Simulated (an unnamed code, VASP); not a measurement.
**One calculation of Hf2AlN3, two programs**

```xyz
6
Lattice="3.4320 0.0000 0.0000 -1.7160 2.9722 0.0000 0.0000 0.0000 8.4066" Properties=species:S:1:pos:R:3 pbc="T T T"
Hf    0.0000    1.9815    5.6044
Hf    1.7160    0.9907    2.8022
Al    0.0000    0.0000    0.0000
N     1.7160    0.9907    7.0055
N     0.0000    0.0000    4.2033
N     0.0000    1.9815    1.4011
```

Alike in both runs: task relaxation of cell and atoms; functional PBE; k mesh 6 × 6 × 2; occupations gaussian, width 0.1 eV; no spin polarisation.

|  | VASP | unnamed code |
| --- | --- | --- |
| version | VASP 6.6.1 | unnamed code |
| potentials or method | VASP PAW PBE potentials, release 64 (Hf_pv, Al, N), cutoff 600 eV | scalar-relativistic, plane waves, PAW |
| valence electrons in the cell | 38 | 70 |

```tsv
	VASP	unnamed code	unnamed code less VASP
gap on the k mesh at the Fermi level, each at its own relaxed structure (eV)	none	none	-
relaxed volume (Å³/atom)	10.71	10.79	+0.075
relaxed cell length with the largest relative difference (Å)	7.698	7.720	+0.0217
```

A gap of «none» marks a metal or a gap that the smearing closes. VASP's potentials hold 38 valence electrons a cell and the unnamed code's 70, so a difference there can come from the potentials and not from the codes.

The k mesh is coarse, so the values compare programs but aren't converged. Spin-orbit coupling is off throughout. Noted on VASP's run: the volume moved by over 15 %.

Time and hardware:

|  | VASP | unnamed code |
| --- | --- | --- |
| wall time | not given | 26 s |
| run on | 1 core | 1 thread |
| processor | Intel Xeon 8259CL | Intel Xeon Platinum 8259CL (Skylake/Cascade Lake) |
| launch command | `mpirun -np 1 vasp_std > vasp.out` | `dft run input.yaml --threads 1 --pin off --max-ram 2560MiB --backend cpu --events-out ev --progress --plain --runs-dir out` |

Each run was timed once on a host shared with other jobs, which can slow it. The unnamed code's time covers its whole relaxation, of 8 steps. The unnamed code was a development build. These times show the scale of the cost.
